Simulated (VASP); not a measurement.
# Se (Fd-3m) in VASP: single point with PBE

Aim: the single point of Se with PBE.

Everything below comes from runs of VASP 6.6.1. Logs are shortened: lines on timing, memory, paths and dates and some standing lists are left out, and cuts for length are marked.

**1. The cell of the first run**

It takes space group Fd-3m (No. 227, cubic). Conventional cell: a = 6.251 Å, b = 6.251 Å, c = 6.251 Å, α = 90.00°, β = 90.00°, γ = 90.00°. Within 3.6 Å of Se (site symmetry -43m) lie 4 Se at 2.71 Å.

This isn't the form of Se at room conditions, which is trigonal, of chains.

**2. Single point, PBE**

Contents of INCAR:

```
  PREC = Accurate
  ENCUT = 520
  EDIFF = 1E-6
  ISMEAR = 0
  SIGMA = 0.15
  LREAL = F
  LASPH = T
  NELM = 100
  ALGO = Normal
  ISIF = 2
  LWAVE = F
  LCHARG = F
  GGA = PE
  NBANDS = 13
```

Contents of KPOINTS:

```
Automatic mesh
0
Gamma
  14 14 14
```

Contents of POSCAR:

```
Se
1.0
    0.0000000000      3.1255665700      3.1255665700
    3.1255665700      0.0000000000      3.1255665700
    3.1255665700      3.1255665700      0.0000000000
Se
2
Direct
    0.5000000000      0.5000000000      0.5000000000
    0.7500000000      0.7500000000      0.7500000000
```

Potentials or basis: VASP PAW PBE potentials, release 64 (Se).

Command:

```
$ cat potpaw_PBE.64/Se/POTCAR > POTCAR
$ mpirun -np 1 vasp_std > vasp.out
```

OUTCAR:

```text
PREC = Accurate
   ENCUT = 520
   EDIFF = 1E-6
   ISMEAR = 0
   LREAL = F
   LASPH = T
   NELM = 100
   ISIF = 2
   GGA = PE

 ion  position               nearest neighbor table
   1  0.500  0.500  0.500-   2 2.71   2 2.71   2 2.71   2 2.71
   2  0.750  0.750  0.750-   1 2.71   1 2.71   1 2.71   1 2.71

  LATTYP: Found a face centered cubic cell.
 ALAT       =     6.2511331400

  Lattice vectors:

 A1 = (   0.0000000000,   3.1255665700,   3.1255665700)
 A2 = (   3.1255665700,   0.0000000000,   3.1255665700)
 A3 = (   3.1255665700,   3.1255665700,   0.0000000000)

Analysis of symmetry for initial positions (statically):
=====================================================================
 Subroutine PRICEL returns:
 Original cell was already a primitive cell.

 Routine SETGRP: Setting up the symmetry group for a
 face centered cubic supercell.

 Subroutine GETGRP returns: Found 48 space group operations
 (whereof 24 operations were pure point group operations)
 out of a pool of 48 trial point group operations.

The static configuration has the point symmetry T_d .
 The point group associated with its full space group is O_h .

Analysis of symmetry for dynamics (positions and initial velocities):
=====================================================================
 Subroutine PRICEL returns:
 Original cell was already a primitive cell.

 Routine SETGRP: Setting up the symmetry group for a
 face centered cubic supercell.

 Subroutine GETGRP returns: Found 48 space group operations
 (whereof 24 operations were pure point group operations)
 out of a pool of 48 trial point group operations.

The dynamic configuration has the point symmetry T_d .
 The point group associated with its full space group is O_h .

 Subroutine INISYM returns: Found 48 space group operations
 (whereof 24 operations are pure point group operations),
 and found     1 'primitive' translations

----------------------------------------------------------------------------------------

                                     Primitive cell

  volume of cell :      61.0684

  direct lattice vectors                    reciprocal lattice vectors
     0.000000000  3.125566570  3.125566570    -0.159970997  0.159970997  0.159970997
     3.125566570  0.000000000  3.125566570     0.159970997 -0.159970997  0.159970997
     3.125566570  3.125566570  0.000000000     0.159970997  0.159970997 -0.159970997

  length of vectors
     4.420218633  4.420218633  4.420218633     0.277077894  0.277077894  0.277077894

  position of ions in fractional coordinates (direct lattice)
     0.500000000  0.500000000  0.500000000
     0.750000000  0.750000000  0.750000000

  ion indices of the primitive-cell ions
   primitive index   ion index
                 1           1
                 2           2

----------------------------------------------------------------------------------------

 KPOINTS: Automatic mesh

Automatic generation of k-mesh.
 Grid dimensions read from file:
 generate k-points for:   14   14   14

 Generating k-lattice:

  Cartesian coordinates                     Fractional coordinates (reciprocal lattice)
    -0.011426500  0.011426500  0.011426500     0.071428571  0.000000000  0.000000000
     0.011426500 -0.011426500  0.011426500     0.000000000  0.071428571  0.000000000
     0.011426500  0.011426500 -0.011426500     0.000000000  0.000000000  0.071428571

  Length of vectors
     0.019791278  0.019791278  0.019791278

  Shift w.r.t. Gamma in fractional coordinates (k-lattice)
     0.000000000  0.000000000  0.000000000

 Subroutine IBZKPT returns following result:
 ===========================================

 Found    104 irreducible k-points:

 Following reciprocal coordinates:
            Coordinates               Weight
  0.000000  0.000000  0.000000      1.000000
  0.071429  0.000000  0.000000      8.000000
  0.142857  0.000000  0.000000      8.000000
  0.214286  0.000000  0.000000      8.000000
  0.285714  0.000000  0.000000      8.000000
  0.357143  0.000000  0.000000      8.000000
[... 16 lines left out ...]
  0.214286  0.142857  0.000000     24.000000
  0.285714  0.142857  0.000000     24.000000
 [... further k-points ...]
   k-points           NKPTS =    104   k-points in BZ     NKDIM =    104   number of bands    NBANDS=     13
   number of dos      NEDOS =    301   number of ions     NIONS =      2
   total plane-waves  NPLWV =  46656
   dimension x,y,z NGX =    36 NGY =   36 NGZ =   36
   dimension x,y,z NGXF=    72 NGYF=   72 NGZF=   72
   ions per type =               2
   NGX,Y,Z   is equivalent  to a cutoff of  13.54, 13.54, 13.54 a.u.
   NGXF,Y,Z  is equivalent  to a cutoff of  27.08, 27.08, 27.08 a.u.
 SYSTEM =  unknown system
   PREC   = accura    normal or accurate (medium, high low for compatibility)
   ISTART =      0    job   : 0-new  1-cont  2-samecut
   ICHARG =      2    charge: 1-file 2-atom 10-const
   ISPIN  =      1    spin polarized calculation?
   LNONCOLLINEAR =      F non collinear calculations
   LSORBIT =      F    spin-orbit coupling
   LASPH  =      T    aspherical Exc in radial PAW
   ENCUT  =  520.0 eV  38.22 Ry    6.18 a.u.   8.22  8.22  8.22*2*pi/ulx,y,z
   NELM   =    100;   NELMIN=  2; NELMDL= -5     # of ELM steps
   EDIFF  = 0.1E-05   stopping-criterion for ELM
   LREAL  =      F    real-space projection
   EDIFFG = 0.1E-04   stopping-criterion for IOM
   NSW    =      0    number of steps for IOM
   IBRION =     -1    ionic relax: 0-MD 1-quasi-New 2-CG
   NFREE  =      0    steps in history (QN), initial steepest desc. (CG)
   ISIF   =      2    stress and relaxation
   ISYM   =      2    0-nonsym 1-usesym 2-fastsym
   POTIM  = 0.5000    time-step for ionic-motion
   TEBEG  =    0.0;   TEEND  =   0.0 temperature during run
   PSTRESS=    0.0 pullay stress
   NELECT =      12.0000    total number of electrons
   NUPDOWN=      -1.0000    fix difference up-down
   EMIN   =  10.00;   EMAX   =-10.00  energy-range for DOS
   EFERMI =   0.00;   METHOD = LEGACY
   ISMEAR =     0;   SIGMA  =   0.15  broadening in eV -4-tet -1-fermi 0-gaus
   EFERMI_NEDOS =   21; number of points for ismear=-14 and -15
   IALGO  =     38    algorithm
   IMIX   =      4    mixing-type and parameters
     AMIX     =   0.40;   BMIX     =  1.00
     AMIX_MAG =   1.60;   BMIX_MAG =  1.00
  volume/ion in A,a.u.               =      30.53       206.05
  Fermi-wavevector in a.u.,A,eV,Ry     =   0.951765  1.798575 12.324933  0.905857
  Thomas-Fermi vector in A             =   2.080266
   LORBIT       =      0    0 simple, 1 ext, 2 COOP (PROOUT), +10 PAW based schemes
   GGA     = PE    functional components
   LHFCALC =     F    Hartree Fock is set to
   AEXX    =    0.0000 exact exchange contribution
   IVDW    =     0    specifies the selected vdW correction
   LEPSILON=     F    determine dielectric tensor
   LRPA    =     F    only Hartree local field effects (RPA)
 non-spin polarized calculation
 Gauss-broadening in eV      SIGMA  =   0.15
  energy-cutoff  :      520.00
  volume of cell :       61.07
 maximum number of plane-waves:      1676
 NGX is ok and might be reduce to    36

 number of electron      12.0000001 magnetization

 Free energy of the ion-electron system (eV)
  ---------------------------------------------------
  ext. energy  EPLUGINS =         0.00000000
  ---------------------------------------------------
  free energy    TOTEN  =        -5.99096173 eV

  energy without entropy =       -5.97014558  energy(sigma->0) =       -5.98055366

 E-fermi :   2.3434     XC(G=0):  -8.3151

 val. band max:        2.3383721164   @ k =   0.2143   0.1429   0.0714
 cond. band min:       2.3678366381   @ k =  -0.2857   0.1429   0.0000
 fundamental gap:      0.0294645217
 Fermi energy:         2.3433633240

 k-point     1 :       0.0000    0.0000    0.0000
  band No.  band energies     occupation
      1     -13.1477      2.00000
      2      -7.8023      2.00000
      3      -1.1737      2.00000
      4      -1.1737      2.00000
      5      -1.1737      2.00000
      6       1.5473      2.00000
      7       1.5473      2.00000
      8       1.5473      2.00000
      9       6.7448      0.00000
     10       9.9730      0.00000
     11       9.9730      0.00000
     12      11.9272      0.00000
     13      11.9272      0.00000

 k-point     2 :       0.0714    0.0000    0.0000
  band No.  band energies     occupation
      1     -13.1128      2.00000
      2      -7.8945      2.00000
      3      -1.2238      2.00000
      4      -1.2238      2.00000
      5      -1.1925      2.00000
      6       1.6128      2.00000
      7       1.6218      2.00000
      8       1.6218      2.00000
      9       6.9203      0.00000
     10       9.8042      0.00000
     11       9.8042      0.00000
     12      11.7594      0.00000
     13      12.2637      0.00000

 k-point     3 :       0.1429    0.0000    0.0000
  band No.  band energies     occupation
      1     -13.0100      2.00000
      2      -8.1512      2.00000
      3      -1.3517      2.00000
      4      -1.3517      2.00000
      5      -1.2636      2.00000
      6       1.8156      2.00000
      7       1.8156      2.00000
      8       1.8376      2.00000
      9       7.3835      0.00000
     10       9.5239      0.00000
     11       9.5239      0.00000
     12      11.4379      0.00000
     13      13.0425      0.00000

 k-point     4 :       0.2143    0.0000    0.0000
  band No.  band energies     occupation
      1     -12.8462      2.00000
      2      -8.5223      2.00000
      3      -1.5122      2.00000
      4      -1.5122      2.00000
      5      -1.3954      2.00000
      6       2.0647      1.99139
      7       2.0647      1.99139
      8       2.2487      1.62783
      9       7.9602      0.00000
     10       9.3611      0.00000
     11       9.3611      0.00000
     12      11.2085      0.00000
     13      13.9775      0.00000

 k-point     5 :       0.2857    0.0000    0.0000
  band No.  band energies     occupation
      1     -12.6356      2.00000
      2      -8.9460      2.00000
      3      -1.6665      2.00000
      4      -1.6665      2.00000
      5      -1.5574      2.00000
      6       2.3056      1.27804
      7       2.3056      1.27804
      8       2.8086      0.00001
      9       8.4210      0.00000
     10       9.4015      0.00000
     11       9.4015      0.00000
     12      11.0826      0.00000
     13      13.8013      0.00000
[... 257 lines left out ...]
 k-point    22 :       0.1429    0.1429    0.0000
  band No.  band energies     occupation
      1     -12.9619      2.00000
      2      -8.2609      2.00000
      3      -1.6046      2.00000
      4      -1.6046      2.00000
      5      -0.7603      2.00000
      6       1.2087      2.00000
      7       2.1992      1.82580
      8       2.1992      1.82580
      9       7.6151      0.00000
     10       8.6451      0.00000
     11      10.2648      0.00000
     12      12.4383      0.00000
     13      12.4383      0.00000

 k-point    23 :       0.2143    0.1429    0.0000
  band No.  band energies     occupation
      1     -12.8377      2.00000
      2      -8.5332      2.00000
      3      -1.8063      2.00000
      4      -1.7740      2.00000
      5      -0.6291      2.00000
      6       1.1795      2.00000
      7       2.4859      0.17909
      8       2.5215      0.09304
      9       8.0930      0.00000
     10       8.3295      0.00000
     11      10.3044      0.00000
     12      12.2996      0.00000
     13      12.9553      0.00000

 k-point    24 :       0.2857    0.1429    0.0000
  band No.  band energies     occupation
      1     -12.6561      2.00000
      2      -8.8956      2.00000
      3      -2.0610      2.00000
      4      -1.9227      2.00000
      5      -0.5903      2.00000
      6       1.3589      2.00000
      7       2.7499      0.00013
      8       2.9088      0.00000
      9       8.2130      0.00000
     10       8.6209      0.00000
     11      10.3155      0.00000
     12      12.1127      0.00000
     13      13.6588      0.00000

 [... further k-points ...]

------------------------ aborting loop because EDIFF is reached ----------------------------------------

  FORCE on cell =-STRESS in cart. coord.  units (eV):
  Direction    XX          YY          ZZ          XY          YZ          ZX
  --------------------------------------------------------------------------------------
  -------------------------------------------------------------------------------------
  Total        0.6387998      0.6387998      0.6387998     -0.0000000     -0.0000000     -0.0000000
  in kB       16.7594237     16.7594237     16.7594237     -0.0000000     -0.0000000     -0.0000000
  external PRESSURE =      16.7594237 kB  Pullay stress =       0.0000000 kB

 VOLUME and BASIS-vectors are now :
 -----------------------------------------------------------------------------
  energy-cutoff  :      520.00
  volume of cell :       61.07
      direct lattice vectors                 reciprocal lattice vectors
     0.000000000  3.125566570  3.125566570    -0.159970997  0.159970997  0.159970997
     3.125566570  0.000000000  3.125566570     0.159970997 -0.159970997  0.159970997
     3.125566570  3.125566570  0.000000000     0.159970997  0.159970997 -0.159970997

 POSITION                                       TOTAL-FORCE (eV/Angst)
 -----------------------------------------------------------------------------------
      3.12557      3.12557      3.12557         0.000000     -0.000000     -0.000000
      4.68835      4.68835      4.68835        -0.000000      0.000000      0.000000
 -----------------------------------------------------------------------------------
    total drift:                                0.000000      0.000000      0.000000

  FREE ENERGIE OF THE ION-ELECTRON SYSTEM (eV)
  ---------------------------------------------------
  free  energy   TOTEN  =        -5.9909617349 eV

  energy  without entropy=       -5.9701455805  energy(sigma->0) =       -5.98055366
```

Run time: 64 s. Hardware: 1 thread of Intel Xeon Platinum 8259CL at 2.50GHz (Skylake/Cascade Lake), shared host; peak memory 0.24 GiB.

What came out:

```
Free energy            : -5.9910 eV
Pressure               : 1.7 GPa
Band gap on the k mesh : zero (bands 6 and 7 overlap by 1.10 eV)
```

The gap in the log of VASP goes by the Fermi energy; the results here count the filled bands.